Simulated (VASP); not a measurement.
Input of a VASP 6.6.1 run:

The input INCAR:

```
SYSTEM = KBr
PREC = Accurate ; ENCUT = 520
EDIFF = 1E-7 ; ISMEAR = 0
SIGMA = 0.01 ; LREAL = .False.
LASPH = .True. ; NELM = 80
ALGO = Normal ; ISIF = 2
LWAVE = .False. ; LCHARG = .True.
GGA = PS ; LELF = .True.
LVHAR = .True. ; NBANDS = 15
```

KPOINTS

```
regular mesh
0
Gamma
  6 6 6
  0 0 0
```

Contents of POSCAR:

```
KBr
1.0
    0.0000000000      3.2138848259      3.2138848259
    3.2138848259      0.0000000000      3.2138848259
    3.2138848259      3.2138848259      0.0000000000
K Br
1 1
Direct
    0.0000000000      0.0000000000      0.0000000000
    0.5000000000      0.5000000000      0.5000000000
```

Potentials or basis: VASP PAW PBE potentials, release 64 (K_sv, Br).

Command:

```bash
$ cat potpaw_PBE.64/K_sv/POTCAR potpaw_PBE.64/Br/POTCAR > POTCAR
$ mpirun -np 1 vasp_std > vasp.out
```

(1) Estimate the band gap on the k mesh.

(2) Estimate the pressure.

Results:

(1) 4.48 eV.

(2) 1.1 GPa.

Caveat: the PAW data sets were made with another functional, which shifts forces and pressure a little.

Cost: the PBEsol single point behind this (2 atoms in its input) took 20 s of wall time on one MPI rank of Intel Xeon Platinum 8488C (Sapphire Rapids). The host was shared with other jobs, which can slow a run.
